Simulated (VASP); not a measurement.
# AlAs (F-43m) in VASP: a series of runs

Runs on AlAs. Level: PBE. Tasks: single point.

All numbers are computed with VASP 6.6.1; they aren't measurements. Logs are shortened: lines on timing, memory, paths and dates and some standing lists are left out, and cuts for length are marked.

## 1. The cell of the first run

The structure is cubic, space group F-43m (No. 216). Conventional cell: a = 5.661 Å, b = 5.661 Å, c = 5.661 Å, α = 90.00°, β = 90.00°, γ = 90.00°. Within 3.2 Å of As (site symmetry -43m) lie 4 Al at 2.45 Å. Within 3.2 Å of Al (site symmetry -43m) lie 4 As at 2.45 Å.

## 2. Single point, PBE

INCAR

```
SYSTEM = AlAs
ALGO = Normal
EDIFF = 1E-6
ENCUT = 500
GGA = PE
GGA_COMPAT = .FALSE.
ISIF = 2
ISMEAR = 0
LASPH = .TRUE.
LCHARG = .FALSE.
LREAL = .FALSE.
LWAVE = .FALSE.
NBANDS = 11
NELM = 120
PREC = Accurate
SIGMA = 0.020999999999999998
```

KPOINTS

```
k-points
0
G
  8 8 8
  0 0 0
```

POSCAR

```
AlAs
1.0
    0.0000000000      2.8304000000      2.8304000000
    2.8304000000      0.0000000000      2.8304000000
    2.8304000000      2.8304000000      0.0000000000
As Al
1 1
Direct
    0.7500000000      0.7500000000      0.7500000000
    0.0000000000      0.0000000000      0.0000000000
```

Potentials or basis: VASP PAW PBE potentials, release 64 (As, Al).

The run is started by

```
cat potpaw_PBE.64/As/POTCAR potpaw_PBE.64/Al/POTCAR > POTCAR
mpirun -np 1 vasp_std > vasp.out
```

OUTCAR:

```text
SYSTEM = AlAs
   EDIFF = 1E-6
   ENCUT = 500
   GGA = PE
   ISIF = 2
   ISMEAR = 0
   LASPH = .TRUE.
   LREAL = .FALSE.
   NELM = 120
   PREC = Accurate

 ion  position               nearest neighbor table
   1  0.750  0.750  0.750-   2 2.45   2 2.45   2 2.45   2 2.45
   2  0.000  0.000  0.000-   1 2.45   1 2.45   1 2.45   1 2.45

  LATTYP: Found a face centered cubic cell.
 ALAT       =     5.6608000000

  Lattice vectors:

 A1 = (   0.0000000000,   2.8304000000,   2.8304000000)
 A2 = (   2.8304000000,   0.0000000000,   2.8304000000)
 A3 = (   2.8304000000,   2.8304000000,   0.0000000000)

Analysis of symmetry for initial positions (statically):
=====================================================================
 Subroutine PRICEL returns:
 Original cell was already a primitive cell.

 Routine SETGRP: Setting up the symmetry group for a
 face centered cubic supercell.

 Subroutine GETGRP returns: Found 24 space group operations
 (whereof 24 operations were pure point group operations)
 out of a pool of 48 trial point group operations.

The static configuration has the point symmetry T_d .

Analysis of symmetry for dynamics (positions and initial velocities):
=====================================================================
 Subroutine PRICEL returns:
 Original cell was already a primitive cell.

 Routine SETGRP: Setting up the symmetry group for a
 face centered cubic supercell.

 Subroutine GETGRP returns: Found 24 space group operations
 (whereof 24 operations were pure point group operations)
 out of a pool of 48 trial point group operations.

The dynamic configuration has the point symmetry T_d .

 Subroutine INISYM returns: Found 24 space group operations
 (whereof 24 operations are pure point group operations),
 and found     1 'primitive' translations

----------------------------------------------------------------------------------------

                                     Primitive cell

  volume of cell :      45.3496

  direct lattice vectors                    reciprocal lattice vectors
     0.000000000  2.830400000  2.830400000    -0.176653477  0.176653477  0.176653477
     2.830400000  0.000000000  2.830400000     0.176653477 -0.176653477  0.176653477
     2.830400000  2.830400000  0.000000000     0.176653477  0.176653477 -0.176653477

  length of vectors
     4.002790067  4.002790067  4.002790067     0.305972797  0.305972797  0.305972797

  position of ions in fractional coordinates (direct lattice)
     0.750000000  0.750000000  0.750000000
     0.000000000  0.000000000  0.000000000

  ion indices of the primitive-cell ions
   primitive index   ion index
                 1           1
                 2           2

----------------------------------------------------------------------------------------

 KPOINTS: k-points

Automatic generation of k-mesh.
 Grid dimensions read from file:
 generate k-points for:    8    8    8

 Generating k-lattice:

  Cartesian coordinates                     Fractional coordinates (reciprocal lattice)
    -0.022081685  0.022081685  0.022081685     0.125000000  0.000000000  0.000000000
     0.022081685 -0.022081685  0.022081685     0.000000000  0.125000000  0.000000000
     0.022081685  0.022081685 -0.022081685     0.000000000  0.000000000  0.125000000

  Length of vectors
     0.038246600  0.038246600  0.038246600

  Shift w.r.t. Gamma in fractional coordinates (k-lattice)
     0.000000000  0.000000000  0.000000000

 Subroutine IBZKPT returns following result:
 ===========================================

 Found     29 irreducible k-points:

 Following reciprocal coordinates:
            Coordinates               Weight
  0.000000  0.000000  0.000000      1.000000
  0.125000  0.000000  0.000000      8.000000
  0.250000  0.000000  0.000000      8.000000
  0.375000  0.000000  0.000000      8.000000
  0.500000  0.000000  0.000000      4.000000
  0.125000  0.125000  0.000000      6.000000
[... 16 lines left out ...]
  0.500000  0.250000  0.125000     48.000000
 -0.375000  0.250000  0.125000     24.000000
 [... further k-points ...]
   k-points           NKPTS =     29   k-points in BZ     NKDIM =     29   number of bands    NBANDS=     11
   number of dos      NEDOS =    301   number of ions     NIONS =      2
   total plane-waves  NPLWV =  27000
   dimension x,y,z NGX =    30 NGY =   30 NGZ =   30
   dimension x,y,z NGXF=    60 NGYF=   60 NGZF=   60
   ions per type =               1   1
   NGX,Y,Z   is equivalent  to a cutoff of  12.46, 12.46, 12.46 a.u.
   NGXF,Y,Z  is equivalent  to a cutoff of  24.92, 24.92, 24.92 a.u.
 SYSTEM =  AlAs
   PREC   = accura    normal or accurate (medium, high low for compatibility)
   ISTART =      0    job   : 0-new  1-cont  2-samecut
   ICHARG =      2    charge: 1-file 2-atom 10-const
   ISPIN  =      1    spin polarized calculation?
   LNONCOLLINEAR =      F non collinear calculations
   LSORBIT =      F    spin-orbit coupling
   LASPH  =      T    aspherical Exc in radial PAW
   ENCUT  =  500.0 eV  36.75 Ry    6.06 a.u.   7.30  7.30  7.30*2*pi/ulx,y,z
   NELM   =    120;   NELMIN=  2; NELMDL= -5     # of ELM steps
   EDIFF  = 0.1E-05   stopping-criterion for ELM
   LREAL  =      F    real-space projection
   EDIFFG = 0.1E-04   stopping-criterion for IOM
   NSW    =      0    number of steps for IOM
   IBRION =     -1    ionic relax: 0-MD 1-quasi-New 2-CG
   NFREE  =      0    steps in history (QN), initial steepest desc. (CG)
   ISIF   =      2    stress and relaxation
   ISYM   =      2    0-nonsym 1-usesym 2-fastsym
   POTIM  = 0.5000    time-step for ionic-motion
   TEBEG  =    0.0;   TEEND  =   0.0 temperature during run
   PSTRESS=    0.0 pullay stress
   NELECT =       8.0000    total number of electrons
   NUPDOWN=      -1.0000    fix difference up-down
   EMIN   =  10.00;   EMAX   =-10.00  energy-range for DOS
   EFERMI =   0.00;   METHOD = LEGACY
   ISMEAR =     0;   SIGMA  =   0.02  broadening in eV -4-tet -1-fermi 0-gaus
   EFERMI_NEDOS =   21; number of points for ismear=-14 and -15
   IALGO  =     38    algorithm
   IMIX   =      4    mixing-type and parameters
     AMIX     =   0.40;   BMIX     =  1.00
     AMIX_MAG =   1.60;   BMIX_MAG =  1.00
  volume/ion in A,a.u.               =      22.67       153.02
  Fermi-wavevector in a.u.,A,eV,Ry     =   0.918150  1.735052 11.469706  0.843000
  Thomas-Fermi vector in A             =   2.043199
   LORBIT       =      0    0 simple, 1 ext, 2 COOP (PROOUT), +10 PAW based schemes
   GGA     = PE    functional components
   LHFCALC =     F    Hartree Fock is set to
   AEXX    =    0.0000 exact exchange contribution
   IVDW    =     0    specifies the selected vdW correction
   LEPSILON=     F    determine dielectric tensor
   LRPA    =     F    only Hartree local field effects (RPA)
 non-spin polarized calculation
 Gauss-broadening in eV      SIGMA  =   0.02
  energy-cutoff  :      500.00
  volume of cell :       45.35
 maximum number of plane-waves:      1174
 NGX is ok and might be reduce to    30
   NGX = 15   NGY = 15   NGZ = 15

 number of electron       8.0000000 magnetization

 Free energy of the ion-electron system (eV)
  ---------------------------------------------------
  ext. energy  EPLUGINS =         0.00000000
  ---------------------------------------------------
  free energy    TOTEN  =        -9.37337491 eV

  energy without entropy =       -9.37337491  energy(sigma->0) =       -9.37337491

 E-fermi :   4.0306     XC(G=0):  -9.0416

 val. band max:        3.8894435197   @ k =   0.0000   0.0000   0.0000
 cond. band min:       5.3241035171   @ k =   0.5000   0.5000   0.0000
 fundamental gap:      1.4346599973
 Fermi energy:         4.0306030621

 k-point     1 :       0.0000    0.0000    0.0000
  band No.  band energies     occupation
      1      -7.9754      2.00000
      2       3.8894      2.00000
      3       3.8894      2.00000
      4       3.8894      2.00000
      5       5.9506      0.00000
      6       8.1766      0.00000
      7       8.1766      0.00000
      8       8.1766      0.00000
      9      12.7603      0.00000
     10      12.9008      0.00000
     11      12.9008      0.00000

 k-point     2 :       0.1250    0.0000    0.0000
  band No.  band energies     occupation
      1      -7.8224      2.00000
      2       2.4637      2.00000
      3       3.7282      2.00000
      4       3.7282      2.00000
      5       6.6911      0.00000
      6       8.4589      0.00000
      7       8.4589      0.00000
      8       8.5867      0.00000
      9      12.2983      0.00000
     10      12.2983      0.00000
     11      13.4803      0.00000

 k-point     3 :       0.2500    0.0000    0.0000
  band No.  band energies     occupation
      1      -7.3978      2.00000
      2       0.5041      2.00000
      3       3.4102      2.00000
      4       3.4102      2.00000
      5       6.5078      0.00000
      6       8.8006      0.00000
      7       8.8006      0.00000
      8      10.3450      0.00000
      9      12.1956      0.00000
     10      12.1956      0.00000
     11      13.2879      0.00000

 k-point     4 :       0.3750    0.0000    0.0000
  band No.  band energies     occupation
      1      -6.8482      2.00000
      2      -1.0460      2.00000
      3       3.1563      2.00000
      4       3.1563      2.00000
      5       6.1627      0.00000
      6       8.6860      0.00000
      7       8.6860      0.00000
      8      11.6050      0.00000
      9      13.4948      0.00000
     10      13.4948      0.00000
     11      13.6326      0.00000
[... 239 lines left out ...]
 k-point    22 :       0.3750    0.2500    0.1250
  band No.  band energies     occupation
      1      -7.0424      2.00000
      2       0.1261      2.00000
      3       1.9348      2.00000
      4       2.9129      2.00000
      5       7.4838      0.00000
      6       8.1694      0.00000
      7       9.1910      0.00000
      8      10.4191      0.00000
      9      12.0691      0.00000
     10      14.3330      0.00000
     11      15.9287      0.00000

 k-point    23 :       0.5000    0.2500    0.1250
  band No.  band energies     occupation
      1      -6.5475      2.00000
      2      -0.8906      2.00000
      3       1.3496      2.00000
      4       2.5306      2.00000
      5       7.5704      0.00000
      6       8.3514      0.00000
      7       9.6782      0.00000
      8      10.7572      0.00000
      9      13.2371      0.00000
     10      14.4454      0.00000
     11      16.0694      0.00000

 k-point    24 :      -0.3750    0.2500    0.1250
  band No.  band energies     occupation
      1      -6.2915      2.00000
      2      -1.3725      2.00000
      3       1.1989      2.00000
      4       2.3470      2.00000
      5       7.5594      0.00000
      6       8.1347      0.00000
      7      10.5704      0.00000
      8      11.5338      0.00000
      9      12.2501      0.00000
     10      14.9028      0.00000
     11      16.1901      0.00000

 [... further k-points ...]
[... 5 lines left out ...]
  --------------------------------------------------------------------------------------
  -------------------------------------------------------------------------------------
  Total        0.7846644      0.7846644      0.7846644      0.0000000      0.0000000     -0.0000000
  in kB       27.7217780     27.7217780     27.7217780      0.0000000      0.0000000     -0.0000000
  external PRESSURE =      27.7217780 kB  Pullay stress =       0.0000000 kB

 VOLUME and BASIS-vectors are now :
 -----------------------------------------------------------------------------
  energy-cutoff  :      500.00
  volume of cell :       45.35
      direct lattice vectors                 reciprocal lattice vectors
     0.000000000  2.830400000  2.830400000    -0.176653477  0.176653477  0.176653477
     2.830400000  0.000000000  2.830400000     0.176653477 -0.176653477  0.176653477
     2.830400000  2.830400000  0.000000000     0.176653477  0.176653477 -0.176653477

 POSITION                                       TOTAL-FORCE (eV/Angst)
 -----------------------------------------------------------------------------------
      4.24560      4.24560      4.24560         0.000000      0.000000      0.000000
      0.00000      0.00000      0.00000         0.000000     -0.000000     -0.000000
 -----------------------------------------------------------------------------------
    total drift:                                0.000000      0.000000      0.000000

  FREE ENERGIE OF THE ION-ELECTRON SYSTEM (eV)
  ---------------------------------------------------
  free  energy   TOTEN  =        -9.3733749064 eV

  energy  without entropy=       -9.3733749064  energy(sigma->0) =       -9.37337491
```

Run time: 13 s. Hardware: 1 thread of Intel Xeon Platinum 8259CL at 2.50GHz (Skylake/Cascade Lake), shared host; peak memory 0.17 GiB.

Results:

```yaml
Free_energy: -9.3734 eV
Pressure: 2.8 GPa
Band_gap_on_the_k_mesh: 1.43 eV (least direct gap 2.06 eV)
```

A k mesh can miss the band edges. Expect the measured gap to be larger: semilocal functionals such as PBE lack the derivative discontinuity.

## 3. Single point, PBE

INCAR

```
  ALGO = Normal
  EDIFF = 1E-6
  ENCUT = 500
  GGA = PE
  GGA_COMPAT = F
  ISIF = 2
  ISMEAR = 0
  LASPH = T
  LCHARG = F
  LREAL = F
  LWAVE = F
  NBANDS = 11
  NELM = 120
  PREC = Accurate
  SIGMA = 0.022
```

KPOINTS

```
k-points
0
Gamma
  8 8 8
```

POSCAR is that of step 2.

Potentials or basis: VASP PAW PBE potentials, release 64 (As, Al).

The run is started by

```
cat potpaw_PBE.64/As/POTCAR potpaw_PBE.64/Al/POTCAR > POTCAR
mpirun -np 1 vasp_std > vasp.out
```

OUTCAR:

```text
EDIFF = 1E-6
   ENCUT = 500
   GGA = PE
   ISIF = 2
   ISMEAR = 0
   LASPH = T
   LREAL = F
   NELM = 120
   PREC = Accurate

 ion  position               nearest neighbor table
   1  0.750  0.750  0.750-   2 2.45   2 2.45   2 2.45   2 2.45
   2  0.000  0.000  0.000-   1 2.45   1 2.45   1 2.45   1 2.45

  LATTYP: Found a face centered cubic cell.
 ALAT       =     5.6608000000

  Lattice vectors:

 A1 = (   0.0000000000,   2.8304000000,   2.8304000000)
 A2 = (   2.8304000000,   0.0000000000,   2.8304000000)
 A3 = (   2.8304000000,   2.8304000000,   0.0000000000)
[... 513 lines left out ...]
      7      10.5704      0.00000
      8      11.5338      0.00000
      9      12.2501      0.00000
     10      14.9028      0.00000
     11      16.1901      0.00000

 [... further k-points ...]
[... 5 lines left out ...]
  --------------------------------------------------------------------------------------
  -------------------------------------------------------------------------------------
  Total        0.7846644      0.7846644      0.7846644     -0.0000000     -0.0000000     -0.0000000
  in kB       27.7217779     27.7217779     27.7217779     -0.0000000     -0.0000000     -0.0000000
  external PRESSURE =      27.7217779 kB  Pullay stress =       0.0000000 kB

 VOLUME and BASIS-vectors are now :
 -----------------------------------------------------------------------------
  energy-cutoff  :      500.00
  volume of cell :       45.35
      direct lattice vectors                 reciprocal lattice vectors
     0.000000000  2.830400000  2.830400000    -0.176653477  0.176653477  0.176653477
     2.830400000  0.000000000  2.830400000     0.176653477 -0.176653477  0.176653477
     2.830400000  2.830400000  0.000000000     0.176653477  0.176653477 -0.176653477

 POSITION                                       TOTAL-FORCE (eV/Angst)
 -----------------------------------------------------------------------------------
      4.24560      4.24560      4.24560         0.000000      0.000000      0.000000
      0.00000      0.00000      0.00000        -0.000000     -0.000000     -0.000000
 -----------------------------------------------------------------------------------
    total drift:                                0.000000      0.000000      0.000000

  FREE ENERGIE OF THE ION-ELECTRON SYSTEM (eV)
  ---------------------------------------------------
  free  energy   TOTEN  =        -9.3733749064 eV

  energy  without entropy=       -9.3733749064  energy(sigma->0) =       -9.37337491
```

stdout:

```text
POSCAR found type information on POSCAR AsAl
 POSCAR found :  2 types and       2 ions
 scaLAPACK will be used
 LDA part: xc-table for (Slater+PW92), standard interpolation
 POSCAR, INCAR and KPOINTS ok, starting setup
 FFT: planning ... GRIDC
 FFT: planning ... GRID_SOFT
 FFT: planning ... GRID
 WAVECAR not read
 entering main loop
```

It took 14 s on 1 thread of Intel Xeon Platinum 8259CL at 2.50GHz (Skylake/Cascade Lake), shared host; peak memory 0.17 GiB.

What came out:

```yaml
Free_energy: -9.3734 eV
Pressure: 2.8 GPa
Band_gap_on_the_k_mesh: 1.43 eV (least direct gap 2.06 eV)
```

A k mesh can miss the band edges.
